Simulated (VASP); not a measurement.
Write the native input for VASP 6.6.1 that does the following.

```yaml
Task: single point
Functional: PBEsol
Potentials_or_basis: VASP PAW PBE potentials, release 64 (Sb, Pt)
Cutoff: 500 eV
k_mesh: 10 × 10 × 8
Occupations: fermi-dirac, width 0.1 eV
Spin: no spin polarisation
Dipole_correction: no
Further_INCAR_settings: ALGO = Normal; EDIFF = 1e-06; NBANDS = 23
```

The structure of SbPt lies in POSCAR:

```
SbPt
1.0
    4.1707138695      0.0000000000      0.0000000000
   -2.0853569348      3.6119441629      0.0000000000
    0.0000000000      0.0000000000      5.4718126670
Sb Pt
2 2
Direct
    0.3333333333      0.6666666667      0.2500000000
    0.6666666667      0.3333333333      0.7500000000
    0.0000000000      0.0000000000      0.0000000000
    0.0000000000      0.0000000000      0.5000000000
```

These files were run (other wordings do the same):

INCAR

```
SYSTEM = SbPt
PREC = Accurate
ENCUT = 500
EDIFF = 1E-6
ISMEAR = -1
SIGMA = 0.1
LREAL = .False.
LASPH = .True.
NELM = 120
ALGO = Normal
ISIF = 2
LWAVE = .False.
LCHARG = .False.
GGA = PS
NBANDS = 23
GGA_COMPAT = .False.
```

KPOINTS

```
Automatic mesh
0
Gamma
  10 10 8
  0 0 0
```

Potentials or basis: VASP PAW PBE potentials, release 64 (Sb, Pt).

The run is started by

```bash
$ cat potpaw_PBE.64/Sb/POTCAR potpaw_PBE.64/Pt/POTCAR > POTCAR
$ mpirun -np 1 vasp_std > vasp.out
```

It gave:

```yaml
Pressure: -0.2 GPa
Band_gap_on_the_k_mesh: zero (bands 15 and 16 overlap by 3.89 eV)
```

Caveat: the PAW data sets were made with another functional, which shifts forces and pressure a little; spin-orbit coupling is left out, which moves the levels of the heavy elements.

It took 81 s on 1 thread of Intel(R) Xeon(R) Platinum 8259CL CPU @ 2.50GHz (Skylake/Cascade Lake), on a shared host, peak memory 0.26 GiB.
